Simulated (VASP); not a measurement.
**Se: relaxation of cell and atoms with PBEsol**

Crystal: Se.

```
Se
1.0
     3.14340   -2.07755    0.00000
     3.14340    2.07755    0.00000
     0.00000    0.00000    8.47484
Se
4
Direct
  0.85000 0.15000 0.11700
  0.65000 0.35000 0.61700
  0.15000 0.85000 0.88300
  0.35000 0.65000 0.38300
```

```json
{
  "Program": "VASP 6.6.1",
  "Task": "relaxation of cell and atoms",
  "Functional": "PBEsol",
  "Potentials or basis": "VASP PAW PBE potentials, release 64 (Se)",
  "Cutoff": "600 eV",
  "k mesh": "6 × 6 × 2",
  "Occupations": "gaussian, width 0.1 eV",
  "Spin": "no spin polarisation",
  "Dipole correction": "no",
  "Further INCAR settings": "ALGO = Normal; EDIFF = 1e-06; IBRION = 2; EDIFFG = -0.04; NSW = 90; ISIF = 3"
}
```

```yaml
Relaxed_volume: 25.18 Å³/atom
Relaxed_cell: a = 4.146 Å, b = 4.146 Å, c = 7.277 Å, α = 90.00°, β = 90.00°, γ = 53.63°
Space_group_after_relaxing_to_0.1_Å: Fmmm (No. 69)
Energy_gained_by_relaxing: 343.7 meV/atom
Ionic_steps: 41
Pressure_after_relaxing: 0.0 GPa
Largest_force_after_relaxing: 0.011 eV/Å
Band_gap_on_the_k_mesh: zero (bands 12 and 13 overlap by 2.18 eV)
```

Forces on the atoms (eV/Å):
```
Se   0.000  0.007 -0.009
Se   0.000 -0.007 -0.009
Se   0.000 -0.007  0.009
Se   0.000  0.007  0.009
```

Stress tensor (GPa, compression positive):
```
 0.10  0.00  0.00
 0.00  0.02  0.00
 0.00  0.00 -0.16
```

The path:
| step | energy change (eV) | largest force (eV/Å) | pressure (GPa) | volume (Å³) |
| --- | --- | --- | --- | --- |
| 1 | 0.0000 | 0.7380 | -5.66 | 110.69 |
| 3 | -0.2079 | 0.4705 | -1.11 | 103.31 |
| 5 | -0.2609 | 0.3507 | -0.77 | 99.94 |
| 7 | -0.3141 | 0.2305 | 0.99 | 91.96 |
| 9 | -0.3218 | 0.0994 | -0.21 | 92.66 |
| 11 | -0.3999 | 0.4020 | -0.20 | 92.34 |
| 13 | -0.6010 | 0.8533 | 6.16 | 89.17 |
| 15 | -0.6546 | 0.9490 | 4.32 | 90.02 |
| 17 | -0.6522 | 0.9372 | 4.60 | 89.90 |
| 19 | -0.6556 | 0.9219 | 4.72 | 89.93 |
| 21 | -0.6564 | 0.8572 | 5.27 | 90.02 |
| 23 | -0.6624 | 0.8814 | 4.99 | 90.03 |
| 25 | -0.6966 | 0.8498 | 4.62 | 90.48 |
| 27 | -0.8203 | 0.7175 | 3.25 | 92.29 |
| 29 | -1.1027 | 0.2707 | -1.35 | 99.71 |
| 31 | -1.1285 | 0.1409 | -2.92 | 103.23 |
| 33 | -1.3080 | 0.3020 | -1.17 | 102.93 |
| 35 | -1.3330 | 0.3280 | -0.33 | 102.28 |
| 37 | -1.3356 | 0.2531 | 2.53 | 97.80 |
| 39 | -1.3737 | 0.0152 | -0.36 | 101.03 |
| 41 | -1.3747 | 0.0114 | -0.01 | 100.73 |

Final structure:
```yaml
crystal:
  lattice:
    - [3.70039, -1.87031, 0.00000]
    - [3.70039, 1.87031, 0.00000]
    - [0.00000, 0.00000, 7.27702]
  atoms:
    - { symbol: Se, position: [0.75026, 0.24974, 0.12516] }
    - { symbol: Se, position: [0.74974, 0.25026, 0.62516] }
    - { symbol: Se, position: [0.24974, 0.75026, 0.87484] }
    - { symbol: Se, position: [0.25026, 0.74974, 0.37484] }
```

Levels at points of the mesh, in eV from the Fermi level:
| k point | band 9 | band 10 | band 11 | band 12 | band 13 | band 14 | band 15 | band 16 |
| --- | --- | --- | --- | --- | --- | --- | --- | --- |
| (0.00, 0.00, 0.00) | -1.55 | -0.85 | -0.84 | -0.67 | -0.66 | 1.32 | 4.10 | 4.10 |
| (0.50, 0.00, 0.00) | -1.44 | -1.44 | -1.11 | -1.11 | -0.58 | -0.58 | 5.21 | 5.21 |
| (0.50, 0.50, 0.00) | -2.69 | -1.82 | -1.79 | -1.06 | -1.05 | 1.46 | 3.99 | 4.14 |
| (0.00, 0.00, 0.50) | -2.04 | -2.04 | 0.79 | 0.79 | 1.67 | 1.67 | 2.10 | 2.10 |
| (0.50, 0.00, 0.50) | -1.53 | -1.53 | -1.53 | -1.53 | 3.66 | 3.66 | 3.66 | 3.66 |
| (0.50, 0.50, 0.50) | -3.09 | -3.09 | -0.14 | -0.14 | 1.44 | 1.44 | 1.87 | 1.87 |

Run time: 18 min on 1 thread of Intel(R) Xeon(R) Platinum 8259CL CPU @ 2.50GHz (Skylake/Cascade Lake), with other jobs on the host, peak memory 0.28 GiB.

Caveat: the k points lie up to 0.43 Å⁻¹ apart in the final cell, too coarse for converged energies and pressures of a metal; this functional lacks dispersion, which holds the molecules together, so the pressure and a relaxed volume are unreliable; the PAW data sets were made with another functional, which shifts forces and pressure a little.
